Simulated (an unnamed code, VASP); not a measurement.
## One calculation of ZrO2, two programs

```
Zr O
1.0
     5.32456    0.00000    0.00000
     0.00000    5.09801    0.00000
     0.00000    0.00000    5.12793
Zr O
4 8
Cartesian
  0.1623 3.7436 3.8458
  2.8245 1.3544 3.8458
  5.1623 1.3544 1.2819
  2.5000 3.7436 1.2819
  1.2013 2.3735 2.5723
  1.9402 4.7675 3.0994
  4.6025 0.3305 3.0994
  3.8636 2.7245 2.5723
  0.7221 4.7675 0.5354
  4.1233 2.7245 0.0083
  3.3844 0.3305 0.5354
  1.4610 2.3735 0.0083
```

Change from the starting cell: polar distortion scaled by 1.00.

Alike in both runs: task single point; functional PBE; k mesh 4 × 6 × 6; no spin polarisation.

```csv
,VASP,unnamed code
version,VASP 6.6.1,unnamed code
potentials or method,"VASP PAW PBE potentials, release 64 (Zr_sv, O), cutoff 520 eV","scalar-relativistic, plane waves, PAW"
occupations,"gaussian, width 0.01 eV",fixed
valence electrons in the cell,96,96
```

|  | VASP | unnamed code | unnamed code less VASP |
| --- | --- | --- | --- |
| gap on the k mesh at the Fermi level (eV) | 3.86 | 3.87 | +0.013 |
| least direct gap on the mesh (eV) | 3.99 | 4.00 | +0.012 |
| pressure (GPa) | 0.3 | 0.0 | -0.34 |
| traceless stress, the component that is largest in VASP (GPa) | 0.08 | 0.00 | -0.076 |
| rms of the force components (eV/Å) | 0.009 | 0.000 | -0.0091 |

Atom by atom the forces differ by 0.009 eV/Å (rms over components).

Run times:

- unnamed code: 7.2 s of wall time on 8 threads of an Intel Xeon 6975P-C (Granite Rapids), started by `dft run input.yaml --threads 8 --pin off --max-ram 22528MiB --backend cpu --events-out ev --progress --plain --runs-dir out`.

Each run was timed once on a host shared with other jobs, which can slow it. A time includes anything else that the run computed. The unnamed code was a development build.
